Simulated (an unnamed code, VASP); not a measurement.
## V in VASP and in the unnamed code

Contents of INCAR:

```
SYSTEM = V
PREC = Accurate
ENCUT = 520
EDIFF = 1E-6
ISMEAR = -1
SIGMA = 0.1
LREAL = .FALSE.
LASPH = .TRUE.
NELM = 60
ALGO = Normal
ISIF = 2
LWAVE = .FALSE.
LCHARG = .FALSE.
GGA = CA
NBANDS = 12
```

KPOINTS

```
Automatic mesh
0
G
  15 15 15
  0 0 0
```

File POSCAR:

```
V
1.0
    2.3807933412      0.0000000000      0.0000000000
    0.0000000000      2.3807933412      0.0000000000
    0.0000000000      0.0000000000      2.3807933412
V
1
Direct
    0.0000000000      0.0000000000      0.0000000000
```

Input for the unnamed code:

```yaml
crystal:
  lattice:
    - [2.3807933412, 0.0, 0.0]
    - [0.0, 2.3807933412, 0.0]
    - [0.0, 0.0, 2.3807933412]
  atoms:
    - { symbol: V, position: [0.0, 0.0, 0.0] }
hamiltonian:
  xc: lda
  pseudopotentials:
    kind: paw
    paw:
      V: "pseudopotentials/V.paw"
basis:
  ecutwfc: 420
  fft_grid_basis: typed
kpoints:
  mp_grid: { grid: [15, 15, 15], shift: [0, 0, 0] }
magnetization:
  spin_polarized: false
scf:
  occupations: { method: fermi_dirac, width: 0.1 }
  lower_state_search: "off"
output:
  stress: true
```

Alike in both runs: task single point; functional LDA; k mesh 15 × 15 × 15; occupations fermi-dirac, width 0.1 eV; no spin polarisation.

```csv
,VASP,unnamed code
version,VASP 6.6.1,unnamed code
potentials or method,"VASP PAW LDA potentials, release 64 (V_sv), cutoff 520 eV","plane waves (420 eV) with PAW, scalar-relativistic"
valence electrons in the cell,13,13
```

The unnamed code gave:

- pressure (GPa): 0.8

Q: Which values does VASP return?

A: Pressure (GPa): 1.4.

LDA's correlation is that of Perdew and Zunger in VASP and of Perdew and Wang (1992) in the unnamed code.
